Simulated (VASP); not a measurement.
A run of VASP 6.6.1 is set up as follows.

Contents of INCAR:

```
ALGO = Normal
EDIFF = 1E-6
ENCUT = 500
GGA = PE
GGA_COMPAT = F
ISIF = 2
ISMEAR = 0
LASPH = T
LCHARG = F
LREAL = F
LWAVE = F
NBANDS = 31
NELM = 120
PREC = Accurate
SIGMA = 0.15
```

The input KPOINTS:

```
k-points
0
Gamma
  3 3 3
```

Contents of POSCAR:

```
GaBiSe3
1.0
    4.2780399861      0.0000000000      0.0000000000
    0.0000000000      3.7994171497      4.9619583452
    0.0000000000     -3.7994171497      4.9619583452
Ga Bi Se
1 1 3
Direct
    0.0000000000      0.9740461714      0.9740461714
    0.5000000000      0.3852357212      0.3852357212
    0.0000000000      0.5740890997      0.0693647545
    0.0000000000      0.0693647545      0.5740890997
    0.5000000000      0.1052642932      0.1052642932
```

Potentials or basis: VASP PAW PBE potentials, release 64 (Ga_d, Bi_d, Se).

Launch:

```sh
$ cat potpaw_PBE.64/Ga_d/POTCAR potpaw_PBE.64/Bi_d/POTCAR potpaw_PBE.64/Se/POTCAR > POTCAR
$ mpirun -np 1 vasp_std > vasp.out
```

Q: Estimate the largest force.

A: 0.044 eV/Å.

Q: Estimate the pressure.

A: 0.2 GPa.

Stress tensor (GPa, compression positive):
```
0.19 0.00 0.00
0.00 0.09 0.00
0.00 0.00 0.41
```

Caveat: the k points lie up to 0.49 Å⁻¹ apart.

Timing: the PBE single point behind this (5 atoms in its input) took 40 s on one MPI rank of Intel Xeon 8481C. The host was shared with other jobs, which can slow a run.
